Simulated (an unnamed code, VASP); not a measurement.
One calculation of CaSn3N2, two programs

```xyz
12
Lattice="3.3568 0.0000 0.0000 0.0000 11.5749 0.0000 0.0000 0.0000 6.1511" Properties=species:S:1:pos:R:3 pbc="T T T"
Ca    0.0000    0.0000    0.4200
Ca    1.6784    5.7875    5.7311
Sn    0.0000    2.7323    4.6494
Sn    0.0000    8.8426    4.6494
Sn    1.6784    3.0551    1.5017
Sn    1.6784    8.5198    1.5017
Sn    1.6784    0.0000    3.6506
Sn    0.0000    5.7875    2.5005
N     1.6784    1.5575    5.6537
N     1.6784   10.0174    5.6537
N     0.0000    4.2299    0.4974
N     0.0000    7.3450    0.4974
```

Change from the starting cell: species swapped into the SrCu2O3 type (Pmmn, No. 59).

Alike in both runs: functional PBE; k mesh 6 × 2 × 4; occupations gaussian, width 0.1 eV; no spin polarisation.

The unnamed code relaxed the structure, and its values are those at the end. VASP's run is a single point on that final structure, the one shown.

```csv
,VASP,unnamed code
version,VASP 6.6.1,unnamed code
potentials or method,"VASP PAW PBE potentials, release 64 (Ca_sv, Sn_d, N)","scalar-relativistic, plane waves, PAW"
plane-wave cutoff (eV),520,420
valence electrons in the cell,124,124
```

The unnamed code gave:

- gap on the k mesh at the Fermi level (eV): none
- pressure (GPa): 0.0
- rms of the force components (eV/Å): 0.011

Estimate VASP's values.

gap on the k mesh at the Fermi level (eV): none; pressure (GPa): 0.2; rms of the force components (eV/Å): 0.015.

A gap of «none» marks a metal or a gap that the smearing closes. With one functional, cell and mesh, what is left measures potentials, basis and numerics.

Run times:

- unnamed code: 158 s of wall time on 1 thread of an Arm Neoverse V2, started by `dft run input.yaml --threads 1 --pin off --max-ram 2560MiB --backend cpu --events-out ev --progress --plain --runs-dir out`.

Each run was timed once on a shared host, so it is rough. The unnamed code's time covers its whole relaxation, of 6 steps. The unnamed code was a development build.
